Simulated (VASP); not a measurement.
# Ru in VASP: single point with PBE

Aim: the single point of Ru with PBE.

All numbers are computed with VASP 6.6.1; they aren't measurements. Logs are shortened: lines on timing, memory, paths and dates and some standing lists are left out, and cuts for length are marked.

## Step 1: The cell of the first run

The cell holds a slab with vacuum, 5 atoms: a = 2.706 Å, b = 2.706 Å, c = 25.964 Å, α = 90.00°, β = 90.00°, γ = 60.00°.

## Step 2: Single point, PBE

Input file INCAR:

```
ALGO     = Normal         # electronic algorithm
DIPOL    = 0.5 0.5 0.500
EDIFF    = 1E-6           # SCF threshold, eV
ENCUT    = 400            # plane-wave cutoff, eV
GGA      = PE             # functional
GGA_COMPAT= F            
IDIPOL   = 3            
ISIF     = 2              # what is computed and relaxed
ISMEAR   = 0              # smearing method
LASPH    = T              # aspherical terms in the spheres
LCHARG   = F              # write CHGCAR
LDIPOL   = T            
LREAL    = F              # projectors in reciprocal space
LWAVE    = F              # write WAVECAR
NBANDS   = 43             # bands
NELM     = 120            # most SCF steps
NELMDL   = -8           
PREC     = Accurate       # precision mode
SIGMA    = 0.1            # smearing width, eV
```

Input file KPOINTS:

```
k-points
0
Gamma
  16 16 1
```

Input file POSCAR:

```
Ru
1.0
    2.7060000000      0.0000000000      0.0000000000
    1.3530000000      2.3434647426      0.0000000000
    0.0000000000      0.0000000000     25.9640000000
Ru
5
Direct
    0.0000000000      0.0000000000      0.3367727464
    0.3333333333      0.3333333333      0.4167540623
    0.0000000000      0.0000000000      0.4999999996
    0.3333333333      0.3333333333      0.5832459387
    0.0000000000      0.0000000000      0.6632272530
```

Potentials or basis: VASP PAW PBE potentials, release 64 (Ru_pv).

Started as:

```console
> cat potpaw_PBE.64/Ru_pv/POTCAR > POTCAR
> mpirun -np 1 vasp_std > vasp.out
```

OUTCAR:

```text
EDIFF = 1E-6
   ENCUT = 400
   GGA = PE
   ISIF = 2
   ISMEAR = 0
   LASPH = T
   LREAL = F
   NELM = 120
   NELMDL = -8
   PREC = Accurate

 ion  position               nearest neighbor table
   1  0.000  0.000  0.337-   2 2.60   2 2.60   2 2.60
   2  0.333  0.333  0.417-   1 2.60   1 2.60   1 2.60   3 2.67   3 2.67   3 2.67
   3  0.000  0.000  0.500-   2 2.67   2 2.67   2 2.67   4 2.67   4 2.67   4 2.67
   4  0.333  0.333  0.583-   5 2.60   5 2.60   5 2.60   3 2.67   3 2.67   3 2.67
   5  0.000  0.000  0.663-   4 2.60   4 2.60   4 2.60

  LATTYP: Found a hexagonal cell.
 ALAT       =     2.7060000000
 C/A-ratio  =     9.5949741317

  Lattice vectors:

 A1 = (  -1.3530000000,  -2.3434647426,   0.0000000000)
 A2 = (   2.7060000000,   0.0000000000,   0.0000000000)
 A3 = (   0.0000000000,   0.0000000000,  25.9640000000)

Analysis of symmetry for initial positions (statically):
=====================================================================
 Subroutine PRICEL returns:
 Original cell was already a primitive cell.

 Routine SETGRP: Setting up the symmetry group for a
 hexagonal supercell.

 Subroutine GETGRP returns: Found 12 space group operations
 (whereof 12 operations were pure point group operations)
 out of a pool of 24 trial point group operations.

The static configuration has the point symmetry D_3h.

Analysis of symmetry for dynamics (positions and initial velocities):
=====================================================================
 Subroutine PRICEL returns:
 Original cell was already a primitive cell.

 Routine SETGRP: Setting up the symmetry group for a
 hexagonal supercell.

 Subroutine GETGRP returns: Found 12 space group operations
 (whereof 12 operations were pure point group operations)
 out of a pool of 24 trial point group operations.

The dynamic configuration has the point symmetry D_3h.

 Subroutine INISYM returns: Found 12 space group operations
 (whereof 12 operations are pure point group operations),
 and found     1 'primitive' translations

----------------------------------------------------------------------------------------

                                     Primitive cell

  volume of cell :     164.6485

  direct lattice vectors                    reciprocal lattice vectors
     2.706000000  0.000000000  0.000000000     0.369549150 -0.213359301  0.000000000
     1.353000000  2.343464743  0.000000000     0.000000000  0.426718603  0.000000000
[... 99 lines left out ...]
   POTIM  = 0.5000    time-step for ionic-motion
   TEBEG  =    0.0;   TEEND  =   0.0 temperature during run
   PSTRESS=    0.0 pullay stress
   NELECT =      70.0000    total number of electrons
   NUPDOWN=      -1.0000    fix difference up-down
   EMIN   =  10.00;   EMAX   =-10.00  energy-range for DOS
   EFERMI =   0.00;   METHOD = LEGACY
   ISMEAR =     0;   SIGMA  =   0.10  broadening in eV -4-tet -1-fermi 0-gaus
   EFERMI_NEDOS =   21; number of points for ismear=-14 and -15
   IALGO  =     38    algorithm
   IMIX   =      4    mixing-type and parameters
     AMIX     =   0.40;   BMIX     =  1.00
     AMIX_MAG =   1.60;   BMIX_MAG =  1.00
  volume/ion in A,a.u.               =      32.93       222.22
  Fermi-wavevector in a.u.,A,eV,Ry     =   1.230991  2.326236 20.617439  1.515339
  Thomas-Fermi vector in A             =   2.365818
   LORBIT       =      0    0 simple, 1 ext, 2 COOP (PROOUT), +10 PAW based schemes
   GGA     = PE    functional components
   LHFCALC =     F    Hartree Fock is set to
   AEXX    =    0.0000 exact exchange contribution
   IVDW    =     0    specifies the selected vdW correction
   LEPSILON=     F    determine dielectric tensor
   LRPA    =     F    only Hartree local field effects (RPA)
 non-spin polarized calculation
 Gauss-broadening in eV      SIGMA  =   0.10
  energy-cutoff  :      400.00
  volume of cell :      164.65
 maximum number of plane-waves:      3067
 NGX is ok and might be reduce to    18

 dipolmoment           0.000000      0.000000      0.000000 electrons x Angstroem

 number of electron      69.9999982 magnetization

 dipolmoment           0.000000      0.000000     -0.000000 electrons x Angstroem

 Free energy of the ion-electron system (eV)
  ---------------------------------------------------
  ext. energy  EPLUGINS =         0.00000000
  ---------------------------------------------------
  free energy    TOTEN  =       -44.07169771 eV

  energy without entropy =      -44.03876464  energy(sigma->0) =      -44.05523118

 E-fermi :   2.4544     XC(G=0):  -6.5957

 val. band max:        2.4335790924   @ k =   0.2500   0.1250   0.0000
 cond. band min:       2.4687940726   @ k =   0.2500   0.0000   0.0000
 fundamental gap:      0.0352149802
 Fermi energy:         2.4544114978

 k-point     1 :       0.0000    0.0000    0.0000
  band No.  band energies     occupation
      1     -41.1916      2.00000
      2     -40.9841      2.00000
      3     -40.5038      2.00000
      4     -40.3653      2.00000
      5     -40.3653      2.00000
      6     -40.3504      2.00000
[... 1093 lines left out ...]
     42       5.4130      0.00000
     43       5.8800      0.00000

 [... further k-points ...]

------------------------ aborting loop because EDIFF is reached ----------------------------------------

 vacuum level on the upper side and lower side of the slab       (xc-potential included)        -0.162        -0.162

  FORCE on cell =-STRESS in cart. coord.  units (eV):
  Direction    XX          YY          ZZ          XY          YZ          ZX
  --------------------------------------------------------------------------------------
  -------------------------------------------------------------------------------------
  Total       -1.5756493     -1.5756493     -0.3582048     -0.0000000      0.0000000     -0.0000000
  in kB      -15.3324769    -15.3324769     -3.4856533     -0.0000000      0.0000000     -0.0000000
  external PRESSURE =     -11.3835357 kB  Pullay stress =       0.0000000 kB

 VOLUME and BASIS-vectors are now :
 -----------------------------------------------------------------------------
  energy-cutoff  :      400.00
  volume of cell :      164.65
      direct lattice vectors                 reciprocal lattice vectors
     2.706000000  0.000000000  0.000000000     0.369549150 -0.213359301  0.000000000
     1.353000000  2.343464743  0.000000000     0.000000000  0.426718603  0.000000000
     0.000000000  0.000000000 25.964000000     0.000000000  0.000000000  0.038514867

 POSITION                                       TOTAL-FORCE (eV/Angst)
 -----------------------------------------------------------------------------------
      0.00000      0.00000      8.74397         0.000000      0.000000     -0.011805
      1.35300      0.78115     10.82060        -0.000000      0.000000     -0.001577
      0.00000      0.00000     12.98200        -0.000000     -0.000000      0.000000
      1.35300      0.78115     15.14340         0.000000     -0.000000      0.001577
      0.00000      0.00000     17.22003        -0.000000      0.000000      0.011805
 -----------------------------------------------------------------------------------
    total drift:                                0.000000      0.000000     -0.000000

  FREE ENERGIE OF THE ION-ELECTRON SYSTEM (eV)
  ---------------------------------------------------
  free  energy   TOTEN  =       -44.0716977130 eV

  energy  without entropy=      -44.0387646417  energy(sigma->0) =      -44.05523118

 vacuum level on the upper side and lower side of the slab         7.276         7.276
```

OSZICAR:

```text
N       E                     dE             d eps       ncg     rms          rms(c)
DAV:   1     0.626793284763E+03    0.62679E+03   -0.40506E+04  3404   0.129E+03
DAV:   2    -0.269578422886E+02   -0.65375E+03   -0.63453E+03  2880   0.424E+02
DAV:   3    -0.467761059677E+02   -0.19818E+02   -0.18955E+02  3251   0.700E+01
[... 23 lines left out ...]
DAV:  27    -0.440716880868E+02   -0.36961E-05   -0.40467E-07  1535   0.202E-03    0.171E-03
DAV:  28    -0.440716924739E+02   -0.43871E-05   -0.14859E-07  1394   0.249E-03    0.396E-04
DAV:  29    -0.440716954459E+02   -0.29720E-05   -0.12697E-07  1438   0.718E-04    0.415E-04
DAV:  30    -0.440716972908E+02   -0.18448E-05   -0.11595E-07  1425   0.796E-04    0.181E-04
DAV:  31    -0.440716977130E+02   -0.42224E-06   -0.25600E-08  1330   0.428E-04
   1 F= -.44071698E+02 E0= -.44055231E+02  d E =-.329331E-01
```

stdout:

```text
POSCAR found type information on POSCAR Ru
 POSCAR found :  1 types and       5 ions
 scaLAPACK will be used
 LDA part: xc-table for (Slater+PW92), standard interpolation
 POSCAR, INCAR and KPOINTS ok, starting setup
 FFT: planning ... GRIDC
 FFT: planning ... GRID_SOFT
 FFT: planning ... GRID
 WAVECAR not read
 entering main loop
```

Wall time 5.4 min (1 thread of Intel Xeon 8481C, shared host); peak memory 0.28 GiB.

What came out:

```yaml
Free_energy: -44.0717 eV
Largest_force: 0.012 eV/Å
Band_gap_on_the_k_mesh: zero (bands 35 and 36 overlap by 2.49 eV)
```

Forces on the atoms (eV/Å):
```
Ru   0.000  0.000 -0.012
Ru   0.000  0.000 -0.002
Ru   0.000  0.000  0.000
Ru   0.000  0.000  0.002
Ru   0.000  0.000  0.012
```

Levels at points of the mesh, in eV from the Fermi level:
```
           k point  band 31  band 32  band 33  band 34  band 35  band 36  band 37  band 38
(0.00, 0.00, 0.00)    -2.21    -1.94    -1.94    -1.30    -0.98    -0.98    -0.25    -0.25
(0.50, 0.00, 0.00)    -0.79     0.58     0.69     0.92     1.42     1.44     1.54     1.74
```

The gap in the log of VASP goes by the Fermi energy; the results here count the filled bands.